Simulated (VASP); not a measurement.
Input of a VASP 6.6.1 run:

Contents of POSCAR:

```
SiN2
1.0
   -2.5364466499      2.5364466499      3.7506890335
    2.5364466499     -2.5364466499      3.7506890335
    2.5364466499      2.5364466499     -3.7506890335
Si N
2 4
Direct
    0.0000000000      0.0000000000      0.0000000000
    0.7500000000      0.2500000000      0.5000000000
    0.3750000000      0.2224564639      0.3474564639
    0.9724564639      0.6250000000      0.8474564639
    0.7775435361      0.1250000000      0.1525435361
    0.8750000000      0.0275435361      0.6525435361
```

The input INCAR.step1:

```
SYSTEM = SiN2
ALGO = Normal
EDIFF = 1E-4
ENCUT = 520
GGA = PE
ISMEAR = 0
LASPH = .TRUE.
LCHARG = .FALSE.
LREAL = .FALSE.
LWAVE = .TRUE.
NBANDS = 23
NELM = 100
PREC = Accurate
SIGMA = 0.1
```

The input INCAR.step2:

```
SYSTEM = SiN2
ALGO = Normal
EDIFF = 1E-7
ENCUT = 520
ISIF = 2
ISMEAR = 0
ISTART = 1
LASPH = .TRUE.
LCHARG = .TRUE.
LELF = .TRUE.
LMIXTAU = .TRUE.
LREAL = .FALSE.
LVHAR = .TRUE.
LWAVE = .FALSE.
METAGGA = R2SCAN
NBANDS = 23
NELM = 100
PREC = Accurate
SIGMA = 0.1
```

Contents of KPOINTS:

```
k-points
0
G
  6 6 6
  0 0 0
```

Potentials or basis: VASP PAW PBE potentials, release 64 (Si, N).

The run is started by

```bash
$ cat potpaw_PBE.64/Si/POTCAR potpaw_PBE.64/N/POTCAR > POTCAR
$ cp INCAR.step1 INCAR
$ mpirun -np 1 vasp_std > vasp.out
$ cp INCAR.step2 INCAR
$ mpirun -np 1 vasp_std > vasp.out
```

Question: What does it give for the band gap on the k mesh?

Answer: Zero (bands 14 and 15 overlap by 0.18 eV).

Question: Estimate the largest force.

Answer: 0.030 eV/Å.

Question: Predict the pressure.

Answer: 8.4 GPa.

Stress tensor (GPa, compression positive):
```
 6.97  0.00  0.00
 0.00  6.97  0.00
 0.00  0.00 11.41
```

Caveat: the cell stands under pressure; the PAW data sets were made with another functional, which shifts forces and pressure a little.

Cost: the r2SCAN single point behind this (6 atoms in its input) took 9 min on one MPI rank of Intel Xeon 8259CL. The host was shared, so the time is rough.
